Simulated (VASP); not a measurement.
# MoSeS in VASP: single point with PBEsol+D3(BJ)

Aim: the single point of MoSeS with PBEsol+D3(BJ).

Everything below comes from runs of VASP 6.6.1. Logs are shortened: lines on timing, memory, paths and dates and some standing lists are left out, and cuts for length are marked.

**1. The cell of the first run**

The cell holds a slab with vacuum, 3 atoms: a = 3.208 Å, b = 3.208 Å, c = 24.760 Å, α = 90.00°, β = 90.00°, γ = 120.00°.

**2. Single point, PBEsol+D3(BJ)**

Input file INCAR:

```
ALGO = Normal ; DIPOL = 0.5 0.5 0.622
EDIFF = 1E-6 ; ENCUT = 400
GGA = PS ; GGA_COMPAT = F
IDIPOL = 3 ; ISIF = 2
ISMEAR = 0 ; IVDW = 12
LASPH = T ; LCHARG = F
LDIPOL = T ; LREAL = F
LWAVE = F ; NBANDS = 20
NELM = 120 ; NELMDL = -8
PREC = Accurate ; SIGMA = 0.04
```

Input file KPOINTS:

```
k-points
0
Gamma
  12 12 1
```

Input file POSCAR:

```
MoSeS
1.0
    3.2080239989      0.0000000000      0.0000000000
   -1.6040119995      2.7782302790      0.0000000000
    0.0000000000      0.0000000000     24.7600000000
S Mo Se
1 1 1
Direct
    0.3333333333      0.6666666667      0.5582023082
    0.0000000000      0.0000000000      0.6194214253
    0.3333333333      0.6666666667      0.6877264681
```

Potentials or basis: VASP PAW PBE potentials, release 64 (S, Mo_sv, Se).

Started as:

```
> cat potpaw_PBE.64/S/POTCAR potpaw_PBE.64/Mo_sv/POTCAR potpaw_PBE.64/Se/POTCAR > POTCAR
> mpirun -np 1 vasp_std > vasp.out
```

OUTCAR:

```text
EDIFF = 1E-6
   ENCUT = 400
   GGA = PS
   ISIF = 2
   ISMEAR = 0
   IVDW = 12
   LASPH = T
   LREAL = F
   NELM = 120
   NELMDL = -8
   PREC = Accurate
 IVDW          = 12

 ion  position               nearest neighbor table
   1  0.333  0.667  0.558-   2 2.39   2 2.39   2 2.39
   2  0.000  0.000  0.619-   1 2.39   1 2.39   1 2.39   3 2.51   3 2.51   3 2.51
   3  0.333  0.667  0.688-   2 2.51   2 2.51   2 2.51

  LATTYP: Found a hexagonal cell.
 ALAT       =     3.2080239989
 C/A-ratio  =     7.7181467497

  Lattice vectors:

 A1 = (   3.2080239989,   0.0000000000,   0.0000000000)
 A2 = (  -1.6040119995,   2.7782302790,   0.0000000000)
 A3 = (   0.0000000000,   0.0000000000,  24.7600000000)

Analysis of symmetry for initial positions (statically):
=====================================================================
 Subroutine PRICEL returns:
 Original cell was already a primitive cell.

 Routine SETGRP: Setting up the symmetry group for a
 hexagonal supercell.

 Subroutine GETGRP returns: Found  6 space group operations
 (whereof  6 operations were pure point group operations)
 out of a pool of 24 trial point group operations.

The static configuration has the point symmetry C_3v.

Analysis of symmetry for dynamics (positions and initial velocities):
=====================================================================
 Subroutine PRICEL returns:
 Original cell was already a primitive cell.

 Routine SETGRP: Setting up the symmetry group for a
 hexagonal supercell.

 Subroutine GETGRP returns: Found  6 space group operations
 (whereof  6 operations were pure point group operations)
 out of a pool of 24 trial point group operations.

The dynamic configuration has the point symmetry C_3v.

 Subroutine INISYM returns: Found  6 space group operations
 (whereof  6 operations are pure point group operations),
 and found     1 'primitive' translations

----------------------------------------------------------------------------------------

                                     Primitive cell

  volume of cell :     220.6767

  direct lattice vectors                    reciprocal lattice vectors
     3.208023999  0.000000000  0.000000000     0.311718366  0.179970683  0.000000000
    -1.604011999  2.778230279  0.000000000     0.000000000  0.359941365  0.000000000
     0.000000000  0.000000000 24.760000000     0.000000000  0.000000000  0.040387722
[... 84 lines left out ...]
   IBRION =     -1    ionic relax: 0-MD 1-quasi-New 2-CG
   NFREE  =      0    steps in history (QN), initial steepest desc. (CG)
   ISIF   =      2    stress and relaxation
   ISYM   =      2    0-nonsym 1-usesym 2-fastsym
   POTIM  = 0.5000    time-step for ionic-motion
   TEBEG  =    0.0;   TEEND  =   0.0 temperature during run
   PSTRESS=    0.0 pullay stress
   NELECT =      26.0000    total number of electrons
   NUPDOWN=      -1.0000    fix difference up-down
   EMIN   =  10.00;   EMAX   =-10.00  energy-range for DOS
   EFERMI =   0.00;   METHOD = LEGACY
   ISMEAR =     0;   SIGMA  =   0.04  broadening in eV -4-tet -1-fermi 0-gaus
   EFERMI_NEDOS =   21; number of points for ismear=-14 and -15
   IALGO  =     38    algorithm
   IMIX   =      4    mixing-type and parameters
     AMIX     =   0.40;   BMIX     =  1.00
     AMIX_MAG =   1.60;   BMIX_MAG =  1.00
  volume/ion in A,a.u.               =      73.56       496.40
  Fermi-wavevector in a.u.,A,eV,Ry     =   0.802565  1.516629  8.763666  0.644111
  Thomas-Fermi vector in A             =   1.910267
   LORBIT       =      0    0 simple, 1 ext, 2 COOP (PROOUT), +10 PAW based schemes
   GGA     = PS    functional components
   LHFCALC =     F    Hartree Fock is set to
   AEXX    =    0.0000 exact exchange contribution
   IVDW    =    12    specifies the selected vdW correction
   LEPSILON=     F    determine dielectric tensor
   LRPA    =     F    only Hartree local field effects (RPA)
 non-spin polarized calculation
 Gauss-broadening in eV      SIGMA  =   0.04
  energy-cutoff  :      400.00
  volume of cell :      220.68
 maximum number of plane-waves:      4032
 NGX is ok and might be reduce to    24
   NGX = 11   NGY = 11   NGZ = 81

 dipolmoment           0.000000      0.000000      0.000020 electrons x Angstroem

 number of electron      25.9999999 magnetization

 dipolmoment           0.000000      0.000000     -0.034682 electrons x Angstroem

 Free energy of the ion-electron system (eV)
  ---------------------------------------------------
  ext. energy  EPLUGINS =         0.00000000
  ---------------------------------------------------
  free energy    TOTEN  =       -22.47931933 eV

  energy without entropy =      -22.47931933  energy(sigma->0) =      -22.47931933

 E-fermi :  -2.4118     XC(G=0):  -3.1923

 val. band max:       -2.5973012902   @ k =   0.3333   0.3333   0.0000
 cond. band min:      -0.9198902861   @ k =   0.3333   0.3333   0.0000
 fundamental gap:      1.6774110041
 Fermi energy:        -2.4118152870

 k-point     1 :       0.0000    0.0000    0.0000
  band No.  band energies     occupation
      1     -63.2475      2.00000
      2     -37.4647      2.00000
      3     -37.2298      2.00000
      4     -37.2298      2.00000
      5     -16.9574      2.00000
      6     -15.5714      2.00000
[... 426 lines left out ...]
     19       4.6193      0.00000
     20       6.8734      0.00000

------------------------ aborting loop because EDIFF is reached ----------------------------------------

 vacuum level on the upper side and lower side of the slab       (xc-potential included)        -0.354         0.333

 Edisp (eV)   -0.79599

 E8    (eV) :    -0.5330

  FORCE on cell =-STRESS in cart. coord.  units (eV):
  Direction    XX          YY          ZZ          XY          YZ          ZX
  --------------------------------------------------------------------------------------
  -------------------------------------------------------------------------------------
  Total      -0.87778    -0.87778     0.12219     0.00000     0.00000     0.00000
  in kB      -6.37294    -6.37294     0.88714     0.00000     0.00000     0.00000
  external pressure =       -3.95 kB  Pullay stress =        0.00 kB

 VOLUME and BASIS-vectors are now :
 -----------------------------------------------------------------------------
  energy-cutoff  :      400.00
  volume of cell :      220.68
      direct lattice vectors                 reciprocal lattice vectors
     3.208023999  0.000000000  0.000000000     0.311718366  0.179970683  0.000000000
    -1.604011999  2.778230279  0.000000000     0.000000000  0.359941365  0.000000000
     0.000000000  0.000000000 24.760000000     0.000000000  0.000000000  0.040387722

 POSITION                                       TOTAL-FORCE (eV/Angst)
 -----------------------------------------------------------------------------------
     -0.00000      1.85215     13.82109        -0.000000     -0.000000     -0.078744
      0.00000      0.00000     15.33687         0.000000     -0.000000      0.008711
     -0.00000      1.85215     17.02811        -0.000000      0.000000      0.070033
 -----------------------------------------------------------------------------------
    total drift:                                0.000000      0.000000      0.000687

  FREE ENERGIE OF THE ION-ELECTRON SYSTEM (eV)
  ---------------------------------------------------
  free  energy   TOTEN  =       -23.2753115734 eV

  energy  without entropy=      -23.2753115734  energy(sigma->0) =      -23.27531157

 vacuum level on the upper side and lower side of the slab         2.725         3.431
```

OSZICAR:

```text
N       E                     dE             d eps       ncg     rms          rms(c)
DAV:   1     0.126916920931E+03    0.12692E+03   -0.12159E+04  1056   0.823E+02
DAV:   2    -0.140323498091E+02   -0.14095E+03   -0.13813E+03  1064   0.199E+02
DAV:   3    -0.236290519371E+02   -0.95967E+01   -0.95422E+01  1012   0.473E+01
[... 19 lines left out ...]
DAV:  23    -0.224793047484E+02   -0.62411E-05   -0.85065E-08   700   0.130E-03    0.187E-03
DAV:  24    -0.224793166221E+02   -0.11874E-04   -0.44238E-07   688   0.181E-03    0.466E-04
DAV:  25    -0.224793176394E+02   -0.10173E-05   -0.17697E-08   592   0.562E-04    0.426E-04
DAV:  26    -0.224793189886E+02   -0.13493E-05   -0.38118E-08   620   0.518E-04    0.182E-04
DAV:  27    -0.224793193262E+02   -0.33759E-06   -0.77115E-09   528   0.255E-04
   1 F= -.23275312E+02 E0= -.23275312E+02  d E =-.143757E-12
```

It took 3.9 min on 1 thread of AMD EPYC 7R13, shared host; peak memory 0.27 GiB.

Results:

| Property | Result |
| --- | --- |
| Free energy | -23.2753 eV |
| Largest force | 0.079 eV/Å |
| Band gap on the k mesh | 1.68 eV |
| Dispersion energy per atom | -0.265 eV |

Forces in eV/Å, atoms in the order of the input:
```
S    0.000  0.000 -0.079
Mo   0.000  0.000  0.009
Se   0.000  0.000  0.070
```

Caveat: the PAW data sets were made with another functional, which shifts forces and pressure a little.
